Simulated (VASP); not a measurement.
A run of VASP 6.6.1:

Contents of INCAR:

```
PREC = Accurate
ENCUT = 600
EDIFF = 1E-6
ISMEAR = 0
SIGMA = 0.1
LREAL = F
LASPH = T
NELM = 100
ALGO = Fast
ISIF = 3
LWAVE = F
LCHARG = F
GGA = PS
IBRION = 2
NSW = 100
EDIFFG = -0.005
```

KPOINTS

```
Automatic mesh
0
Gamma
  12 12 12
```

POSCAR

```
TiRh3
1.0
    3.8220000000      0.0000000000      0.0000000000
    0.0000000000      3.8220000000      0.0000000000
    0.0000000000      0.0000000000      3.8220000000
Ti Rh
1 3
Direct
    0.0000000000      0.0000000000      0.0000000000
    0.0000000000      0.5000000000      0.5000000000
    0.5000000000      0.0000000000      0.5000000000
    0.5000000000      0.5000000000      0.0000000000
```

Potentials or basis: VASP PAW PBE potentials, release 64 (Ti_sv, Rh_pv).

Run with:

```console
$ cat potpaw_PBE.64/Ti_sv/POTCAR potpaw_PBE.64/Rh_pv/POTCAR > POTCAR
$ mpirun -np 1 vasp_std > vasp.out
```

Hardware: 1 thread of Intel Xeon 8481C, on a shared host.

Estimate the wall time of this run.

Run time: 10 min on 1 thread of Intel Xeon 8481C, with other jobs on the host, peak memory 0.31 GiB. Counts: scf iterations 67, k points 84, ion steps 4.
